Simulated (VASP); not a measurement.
Crystal: RbBr.

```
Rb Br
1.0
     0.00000    3.45595    3.45595
     3.45595    0.00000    3.45595
     3.45595    3.45595    0.00000
Rb Br
1 1
Cartesian
  0.0000 0.0000 0.0000
  3.4560 3.4560 3.4560
```

- Program: VASP 6.6.1
- Task: relaxation of cell and atoms
- Functional: PBE
- Potentials or basis: VASP PAW PBE potentials, release 64 (Rb_sv, Br)
- Cutoff: 600 eV
- k mesh: 6 × 6 × 6
- Occupations: gaussian, width 0.02 eV
- Spin: no spin polarisation

At the start: pressure 0.6 GPa; volume 41.28 Å³/atom.

Problem. How do energy, volume and symmetry change on relaxing?

Solution. Over 3 steps the energy falls by 3.8 meV/atom and the volume is 43.39 Å³/atom (+5.1 %); space group Fm-3m (No. 225, to 0.1 Å) before and after.

Step by step:
```csv
step,energy change (eV),largest force (eV/Å),pressure (GPa),volume (Å³)
1,0.0000,0.0000,0.63,82.55
2,-0.0057,0.0000,0.30,84.51
3,-0.0075,0.0000,-0.03,86.78
```

Final structure:
```
CELL_PARAMETERS angstrom
0.00000 3.51400 3.51400
3.51400 0.00000 3.51400
3.51400 3.51400 0.00000
ATOMIC_POSITIONS crystal
Rb 0.00000 0.00000 0.00000
Br 0.50000 0.50000 0.50000
```

Timing: the PBE cell relaxation behind this (2 atoms in its input) took 35 s on one MPI rank of Intel Xeon 6975P-C (Granite Rapids). The command was `mpirun -np 1 vasp_std > vasp.out`. The host was shared with other jobs, which can slow a run.
